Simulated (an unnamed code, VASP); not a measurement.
One calculation of SiO2, two programs

```
CELL_PARAMETERS angstrom
0.00000 4.71679 7.36560
2.35720 0.00000 7.36560
2.35720 4.68400 -0.05121
ATOMIC_POSITIONS crystal
Si 0.56236 0.56326 0.93643
Si 0.31167 0.31490 0.68947
Si 0.68764 0.68674 0.31357
Si 0.93833 0.93510 0.56053
O 0.62500 0.12500 0.62500
O 0.62500 0.62500 0.12500
O 0.62500 0.62500 0.62500
O 0.12500 0.62500 0.62500
O 0.18825 0.81019 0.18383
O 0.81558 0.18520 0.81186
O 0.43442 0.06480 0.43814
O 0.06175 0.43981 0.06617
```

Change from the starting cell: shear of c along a, cell held, atoms relaxed: -1.5 %.

Alike in both runs: functional r2SCAN; k mesh 6 × 6 × 6; occupations gaussian, width 0.02 eV; no spin polarisation.

The unnamed code relaxed the structure, and its values are those at the end. VASP's run is a single point on that final structure, the one shown.

```csv
,VASP,unnamed code
version,VASP 6.6.1,unnamed code
potentials or method,"VASP PAW PBE potentials, release 64 (Si, O), cutoff 520 eV","scalar-relativistic, plane waves, PAW"
valence electrons in the cell,64,64
```

|  | VASP | unnamed code | unnamed code less VASP |
| --- | --- | --- | --- |
| gap on the k mesh at the Fermi level (eV) | 6.39 | 6.39 | -0.001 |
| least direct gap on the mesh (eV) | 6.39 | 6.39 | -0.001 |
| pressure (GPa) | 0.1 | 0.0 | -0.19 |
| rms of the force components (eV/Å) | 0.014 | 0.002 | -0.0119 |

VASP's potentials were made for PBE, not for r2SCAN. The unnamed code's warnings: stress scf threshold loose.

How long it took:

|  | unnamed code | VASP |
| --- | --- | --- |
| wall time | 5.3 min | not given |
| run on | 2 threads | 4 cores (one MPI rank each) |
| processor | Arm Neoverse V1 | virtual AMD Turin |
| launch command | `dft run input.yaml --threads 2 --pin off --max-ram 5120MiB --backend cpu --events-out ev --progress --plain --runs-dir out` | `mpirun -np 4 vasp_std > vasp.out` |

Each time is that of a single run on a host shared with other jobs, which can slow it. The unnamed code's time covers its whole relaxation, of 5 steps. The unnamed code was a development build. These times show the scale of the cost.
